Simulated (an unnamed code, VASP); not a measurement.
# Te2W: VASP beside the unnamed code

INCAR

```
PREC = Accurate
ENCUT = 400
EDIFF = 1E-6
ISMEAR = 0
SIGMA = 0.04
LREAL = False
LASPH = True
NELM = 120
ALGO = Normal
ISIF = 2
LWAVE = False
LCHARG = False
LDIPOL = True
IDIPOL = 3
DIPOL = 0.5 0.5 0.414
GGA = PS
IVDW = 13
NBANDS = 64
GGA_COMPAT = False
NELMDL = -8
```

KPOINTS

```
regular mesh
0
Gamma
  6 6 1
```

The input POSCAR:

```
Te2W
1.0
    6.9098316201      0.0000000000      0.0000000000
   -3.4549158100      5.9840896770      0.0000000000
    0.0000000000      0.0000000000     22.5200000000
Te W
8 4
Direct
    0.3333330000      0.1666670000      0.3333084479
    0.3339517865      0.6668816617      0.3334261717
    0.8328109538      0.1680084286      0.3333514761
    0.8339390169      0.6685384804      0.3337883838
    0.3323548110      0.1673124272      0.4953781441
    0.3341316842      0.6663947548      0.4956375184
    0.8326573735      0.1690606404      0.4962096389
    0.8338336697      0.6681182691      0.4949405688
    0.1655763520      0.3330464100      0.4142681164
    0.1686424192      0.8340063207      0.4144199895
    0.6655621259      0.3341506779      0.4143546032
    0.6668918987      0.8359554158      0.4145778088
```

Input for the unnamed code:

```yaml
crystal:
  lattice:
    - [6.9098316201, 0.0, 0.0]
    - [-3.45491581, 5.984089677, 0.0]
    - [0.0, 0.0, 22.52]
  atoms:
    - { symbol: Te, position: [0.333333, 0.166667, 0.3333084479] }
    - { symbol: Te, position: [0.3339517865, 0.6668816617, 0.3334261717] }
    - { symbol: Te, position: [0.8328109538, 0.1680084286, 0.3333514761] }
    - { symbol: Te, position: [0.8339390169, 0.6685384804, 0.3337883838] }
    - { symbol: W, position: [0.165576352, 0.33304641, 0.4142681164] }
    - { symbol: W, position: [0.1686424192, 0.8340063207, 0.4144199895] }
    - { symbol: W, position: [0.6655621259, 0.3341506779, 0.4143546032] }
    - { symbol: W, position: [0.6668918987, 0.8359554158, 0.4145778088] }
    - { symbol: Te, position: [0.332354811, 0.1673124272, 0.4953781441] }
    - { symbol: Te, position: [0.3341316842, 0.6663947548, 0.4956375184] }
    - { symbol: Te, position: [0.8326573735, 0.1690606404, 0.4962096389] }
    - { symbol: Te, position: [0.8338336697, 0.6681182691, 0.4949405688] }
basis:
  ecutwfc: 420
kpoints:
  mp_grid: { grid: [6, 6, 1] }
hamiltonian:
  xc: pbesol
  dispersion: d4
  pseudopotentials: { kind: paw, paw: { folder: soft_1 } }
scf:
  occupations: { method: gaussian, width: 0.04 }
  n_extra_bands: 10
  max_iter: 160
output:
  forces: true
  eigenvalues: true
efield:
  axis: 3
  dipole_correction: true
```

Alike in both runs: task single point; functional PBEsol; dispersion D4; k mesh 6 × 6 × 1; occupations gaussian, width 0.04 eV; no spin polarisation.

|  | VASP | unnamed code |
| --- | --- | --- |
| version | VASP 6.6.1 | unnamed code |
| potentials or method | VASP PAW PBE potentials, release 64 (Te, W_sv), cutoff 400 eV | scalar-relativistic, plane waves, PAW |
| valence electrons in the cell | 104 | 184 |

|  | VASP | unnamed code | unnamed code less VASP |
| --- | --- | --- | --- |
| gap on the k mesh at the Fermi level (eV) | 1.30 | 1.30 | -0.002 |
| least direct gap on the mesh (eV) | 1.30 | 1.30 | -0.002 |
| rms of the force components (eV/Å) | 0.048 | 0.048 | -0.0002 |

VASP's potentials were made for PBE, not for PBEsol, and the unnamed code warns of the same on its side. VASP's potentials hold 104 valence electrons a cell and the unnamed code's 184, so a difference there can come from the potentials and not from the codes.

Spin-orbit coupling is off throughout.

Cost of the runs:

|  | VASP | unnamed code |
| --- | --- | --- |
| wall time | not given | 7.5 s |
| run on | 1 core | 2 threads |
| processor | Intel Xeon 6975P-C (Granite Rapids) | AMD EPYC 7R13 (Zen 3) |
| GPUs | none | 1 NVIDIA H100 GPU |
| launch command | `mpirun -np 1 vasp_std > vasp.out` | not recorded |

Each time is that of a single run on a host shared with other jobs, which can slow it. A time includes anything else that the run computed. The unnamed code was a development build. These times show the scale of the cost.
